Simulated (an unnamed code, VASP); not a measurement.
One calculation of EuTiSe2, two programs

File INCAR:

```
  PREC = Accurate
  ENCUT = 520
  EDIFF = 1E-6
  ISMEAR = 0
  SIGMA = 0.1
  LREAL = F
  LASPH = T
  NELM = 150
  ALGO = Normal
  ISIF = 2
  LWAVE = F
  LCHARG = F
  ISPIN = 2
  MAGMOM = 7 1 0 0
  LORBIT = 11
  LMAXMIX = 6
  GGA = PE
  NBANDS = 32
```

Contents of KPOINTS:

```
regular mesh
0
Gamma
  4 4 4
```

Contents of POSCAR:

```
EuTiSe2
1.0
    4.5952588000      0.0000000000      0.0000000000
    0.0000000000      2.6092094700      3.5178784700
    0.0000000000     -2.6092094700      3.5178784700
Eu Ti Se
1 1 2
Direct
    0.0000000000      0.0005396900      0.0005396900
    0.5000000000      0.6115784600      0.6115784600
    0.5000000000      0.4510784100      0.1518024500
    0.5000000000      0.1518024500      0.4510784100
```

Input for the unnamed code:

```yaml
crystal:
  lattice:
    - [4.5952588, 0.0, 0.0]
    - [0.0, 2.60920947, 3.51787847]
    - [0.0, -2.60920947, 3.51787847]
  atoms:
    - { symbol: Eu, position: [0.0, 0.00053969, 0.00053969], spin: 7.0 }
    - { symbol: Ti, position: [0.5, 0.61157846, 0.61157846], spin: 1.0 }
    - { symbol: Se, position: [0.5, 0.45107841, 0.15180245] }
    - { symbol: Se, position: [0.5, 0.15180245, 0.45107841] }
basis:
  ecutwfc: 420
kpoints:
  mp_grid: { grid: [4, 4, 4] }
hamiltonian:
  xc: pbe
scf:
  occupations: { method: gaussian, width: 0.1 }
  lower_state_search: "off"
output:
  forces: true
  stress: true
  eigenvalues: true
  populations: true
magnetization:
  spin_polarized: true
```

Change from the starting cell: species swapped into the LaNiC2 type (Amm2, No. 38).

Alike in both runs: task single point; functional PBE; k mesh 4 × 4 × 4; occupations gaussian, width 0.1 eV; collinear spin.

|  | VASP | unnamed code |
| --- | --- | --- |
| version | VASP 6.6.1 | unnamed code |
| potentials or method | VASP PAW PBE potentials, release 64 (Eu, Ti_sv, Se) | scalar-relativistic, plane waves, PAW |
| plane-wave cutoff (eV) | 520 | 420 |
| valence electrons in the cell | 41 | 61 |

```csv
,VASP,unnamed code,unnamed code less VASP
gap on the k mesh at the Fermi level (eV),none,none,-
rms of the force components (eV/Å),26.343,22.394,-3.9487
net moment per atom (μB),1.80,1.79,-0.004
size of the moment on the site where the two differ most (μB),6.62,6.84,+0.222
```

Site moments also hang on the region over which each program counts them. Atom by atom the forces differ by 3.949 eV/Å (rms over components). A gap of «none» marks a metal or a gap that the smearing closes. VASP's potentials hold 41 valence electrons a cell and the unnamed code's 61, so a difference there can come from the potentials and not from the codes.

The k mesh is coarse, so the values compare programs but aren't converged. Spin-orbit coupling is off throughout.

Time and hardware:

|  | unnamed code | VASP |
| --- | --- | --- |
| wall time | 19 s | not given |
| run on | 1 thread | 1 core |
| processor | Intel Xeon 6975P-C (Granite Rapids) | Intel Xeon 6975P-C (Granite Rapids) |
| launch command | `dft run input.yaml --threads 1 --pin off --max-ram 2560MiB --backend cpu --events-out ev --progress --plain --runs-dir out` | `mpirun -np 1 vasp_std > vasp.out` |

Each time is that of a single run on a shared host, so it is rough. A run may also have computed things that aren't shown. The unnamed code was a development build. These times show the scale of the cost.
